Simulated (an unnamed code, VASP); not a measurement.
## One calculation of Y2GeRh3, two programs

```xyz
6
Lattice="2.7886 1.6100 3.9395 -2.7886 1.6100 3.9395 0.0000 -3.2200 3.9395" Properties=species:S:1:pos:R:3 pbc="T T T"
Y     0.0000    0.0000    7.4379
Y     0.0000    0.0000    4.3806
Ge    0.0000    0.0000    0.0000
Rh    0.0000   -1.6100    1.9697
Rh   -1.3943    0.8050    1.9697
Rh    1.3943    0.8050    1.9697
```

Alike in both runs: task relaxation of cell and atoms; functional LDA; k mesh 7 × 7 × 7; occupations fermi-dirac, width 0.05 eV; no spin polarisation.

|  | VASP | unnamed code |
| --- | --- | --- |
| version | VASP 6.6.1 | unnamed code |
| potentials or method | VASP PAW LDA potentials, release 64 (Y_sv, Ge_d, Rh_pv) | PAW with the unnamed code's default frozen-core files, scalar-relativistic |
| plane-wave cutoff (eV) | 500 | 420 |
| valence electrons in the cell | 81 | 87 |

```csv
,VASP,unnamed code,unnamed code less VASP
relaxed volume (Å³/atom),16.85,16.81,-0.038
relaxed length of the cell vector where the two differ most in proportion (Å),5.016,5.012,-0.0043
```

LDA's correlation is that of Perdew and Zunger in VASP and of Perdew and Wang (1992) in the unnamed code. VASP's potentials hold 81 valence electrons a cell and the unnamed code's 87, so a difference there can come from the potentials and not from the codes.

Run times:

- unnamed code: 53 s of wall time on 2 threads of an Arm Neoverse V1, started by `dft run input.yaml --threads 2 --pin off --max-ram 5120MiB --backend cpu --events-out ev --progress --plain --runs-dir out`.

Each run was timed once on a shared host, so it is rough. The unnamed code's time covers its whole relaxation, of 6 steps. The unnamed code was a development build. These times show the scale of the cost.
